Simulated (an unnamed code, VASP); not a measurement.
One calculation of HfScS3, two programs

INCAR

```
PREC = Accurate
ENCUT = 600
EDIFF = 1E-6
ISMEAR = 0
SIGMA = 0.1
LREAL = False
LASPH = True
NELM = 80
ALGO = Normal
ISIF = 3
LWAVE = False
LCHARG = False
GGA = PE
IBRION = 2
NSW = 90
EDIFFG = -0.04
```

Contents of KPOINTS:

```
regular mesh
0
Gamma
  4 4 4
```

The input POSCAR:

```
HfScS3
1.0
    4.4240628356      0.0000000000      0.0000000000
    0.0000000000      4.4240628356      0.0000000000
    0.0000000000      0.0000000000      4.4795022195
Hf Sc S
1 1 3
Direct
    0.5000000000      0.5000000000      0.5150000000
    0.0000000000      0.0000000000      0.0000000000
    0.5000000000      0.5000000000      0.9750000000
    0.0000000000      0.5000000000      0.4850000000
    0.5000000000      0.0000000000      0.4850000000
```

Input for the unnamed code:

```yaml
crystal:
  lattice:
    - [4.4240628356, 0.0, 0.0]
    - [0.0, 4.4240628356, 0.0]
    - [0.0, 0.0, 4.4795022195]
  atoms:
    - { symbol: Hf, position: [0.5, 0.5, 0.515] }
    - { symbol: Sc, position: [0.0, 0.0, 0.0] }
    - { symbol: S, position: [0.5, 0.5, 0.975] }
    - { symbol: S, position: [0.0, 0.5, 0.485] }
    - { symbol: S, position: [0.5, 0.0, 0.485] }
basis:
  ecutwfc: 420
kpoints:
  mp_grid: { grid: [4, 4, 4] }
hamiltonian:
  xc: pbe
scf:
  occupations: { method: gaussian, width: 0.1 }
  lower_state_search: "off"
output:
  forces: true
  stress: true
  eigenvalues: true
relax:
  adjacent_minimum: "off"
  f_tol: 0.04
  max_steps: 70
  cell: { stress_tol: 0.4 }
```

Alike in both runs: task relaxation of cell and atoms; functional PBE; k mesh 4 × 4 × 4; occupations gaussian, width 0.1 eV; no spin polarisation.

|  | VASP | unnamed code |
| --- | --- | --- |
| version | VASP 6.6.1 | unnamed code |
| potentials or method | VASP PAW PBE potentials, release 64 (Hf_pv, Sc_sv, S), cutoff 600 eV | scalar-relativistic, plane waves, PAW |
| valence electrons in the cell | 39 | 55 |

```csv
,VASP,unnamed code,unnamed code less VASP
"gap on the k mesh at the Fermi level, each at its own relaxed structure (eV)",none,none,-
relaxed volume (Å³/atom),25.43,25.38,-0.045
relaxed cell length with the largest relative difference (Å),5.031,5.135,+0.1036
```

A gap of «none» marks a metal or a gap that the smearing closes. VASP's potentials hold 39 valence electrons a cell and the unnamed code's 55, so a difference there can come from the potentials and not from the codes.

Spin-orbit coupling is off throughout. Noted on VASP's run: the volume moved by over 15 %.

Time and hardware:

- unnamed code: 105 s of wall time on 1 thread of an Arm Neoverse V2, started by `dft run input.yaml --threads 1 --pin off --max-ram 2560MiB --backend cpu --events-out ev --progress --plain --runs-dir out`.

Each time is that of a single run on a host shared with other jobs, which can slow it. The unnamed code's time covers its whole relaxation, of 19 steps. The unnamed code was a development build. These times show the scale of the cost.
